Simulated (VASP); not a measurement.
Set up this calculation in VASP 6.6.1, as the native input.

```yaml
Task: relaxation of cell and atoms
Functional: PBE
Dispersion: D3(BJ)
Potentials_or_basis: VASP PAW PBE potentials, release 64 (Al, O)
Cutoff: 600 eV
k_mesh: 6 × 6 × 6
Occupations: gaussian, width 0.02 eV
Spin: no spin polarisation
Dipole_correction: no
Further_INCAR_settings: ALGO = Normal; EDIFF = 1e-07; IBRION = 2; EDIFFG = -0.002; NSW = 100; ISIF = 3
```

The structure of Al2O3 lies in POSCAR:

```
Al2O3
1.0
    2.3900000000      1.3798671000      4.3400000000
   -2.3900000000      1.3798671000      4.3400000000
    0.0000000000     -2.7597343000      4.3400000000
Al O
4 6
Direct
    0.3523000000      0.3523000000      0.3523000000
    0.1477000000      0.1477000000      0.1477000000
    0.6477000000      0.6477000000      0.6477000000
    0.8523000000      0.8523000000      0.8523000000
    0.5564000000      0.9436000000      0.2500000000
    0.2500000000      0.5564000000      0.9436000000
    0.9436000000      0.2500000000      0.5564000000
    0.4436000000      0.0564000000      0.7500000000
    0.7500000000      0.4436000000      0.0564000000
    0.0564000000      0.7500000000      0.4436000000
```

The input as run:

INCAR

```
SYSTEM = Al2O3
  PREC = Accurate
  ENCUT = 600
  EDIFF = 1E-7
  ISMEAR = 0
  SIGMA = 0.02
  LREAL = .False.
  LASPH = .True.
  NELM = 120
  ALGO = Normal
  ISIF = 3
  LWAVE = .False.
  LCHARG = .False.
  GGA = PE
  IVDW = 12
  IBRION = 2
  NSW = 100
  EDIFFG = -0.002
  GGA_COMPAT = .False.
  NELMIN = 4
```

KPOINTS

```
Automatic mesh
0
Gamma
  6 6 6
  0 0 0
```

Potentials or basis: VASP PAW PBE potentials, release 64 (Al, O).

Run with:

```console
$ cat potpaw_PBE.64/Al/POTCAR potpaw_PBE.64/O/POTCAR > POTCAR
$ mpirun -np 1 vasp_std > vasp.out
```

It gave:

The relaxed volume is 8.58 Å³/atom, the relaxed cell is a = 5.144 Å, b = 5.144 Å, c = 5.144 Å, α = 55.33°, β = 55.33°, γ = 55.33° and the space group after relaxing (to 0.1 Å) is R-3c (No. 167). The energy gained by relaxing is 0.0 meV/atom, the ionic steps are 6 and the pressure after relaxing is 0.0 GPa. The band gap on the k mesh is 6.10 eV and the dispersion energy per atom is -0.235 eV.

Wall time 8 min on 1 thread of Oxide Virtual Turin-like Processor, with other jobs on the host, peak memory 0.29 GiB.
